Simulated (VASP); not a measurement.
Write the native input for VASP 6.6.1 that does the following.

```yaml
Task: single point
Functional: r2SCAN
Potentials_or_basis: VASP PAW PBE potentials, release 64 (K_sv)
Cutoff: 520 eV
k_mesh: 12 × 12 × 12
Occupations: gaussian, width 0.15 eV
Spin: no spin polarisation
Dipole_correction: no
Further_INCAR_settings: ALGO = Normal; EDIFF = 1e-07; NBANDS = 10
```

Crystal: K.

```
K
1.0
     4.53702    0.00000    0.00000
     0.00000    4.53702    0.00000
     0.00000    0.00000    3.68315
K
1
Direct
  0.00000 0.00000 0.00000
```

One way to write it, as run:

POSCAR

```
K
1.0
    4.5370190928      0.0000000000      0.0000000000
    0.0000000000      4.5370190928      0.0000000000
    0.0000000000      0.0000000000      3.6831520995
K
1
Direct
    0.0000000000      0.0000000000      0.0000000000
```

INCAR.step1

```
PREC = Accurate ; ENCUT = 520
ISMEAR = 0 ; SIGMA = 0.15
LREAL = False ; LASPH = True
NELM = 100 ; NBANDS = 10
GGA = PE ; ALGO = Normal
EDIFF = 1E-4 ; LWAVE = True
LCHARG = False
```

INCAR.step2

```
PREC = Accurate ; ENCUT = 520
EDIFF = 1E-7 ; ISMEAR = 0
SIGMA = 0.15 ; LREAL = False
LASPH = True ; NELM = 100
ALGO = Normal ; ISIF = 2
LWAVE = False ; LCHARG = True
METAGGA = R2SCAN ; LMIXTAU = True
LELF = True ; LVHAR = True
NBANDS = 10 ; ISTART = 1
```

KPOINTS

```
regular mesh
0
Gamma
  12 12 12
```

Potentials or basis: VASP PAW PBE potentials, release 64 (K_sv).

Command:

```bash
$ cat potpaw_PBE.64/K_sv/POTCAR > POTCAR
$ cp INCAR.step1 INCAR
$ mpirun -np 1 vasp_std > vasp.out
$ cp INCAR.step2 INCAR
$ mpirun -np 1 vasp_std > vasp.out
```

It gave:

| Item | Value |
| --- | --- |
| Pressure | 0.3 GPa |
| Band gap on the k mesh | zero (an odd number of electrons rules out a gap without spin polarisation) |

Caveat: the PAW data sets were made with another functional, which shifts forces and pressure a little.

Wall time 6.3 min on 1 thread of Intel(R) Xeon(R) Platinum 8488C (Sapphire Rapids), on a shared host, peak memory 0.29 GiB.
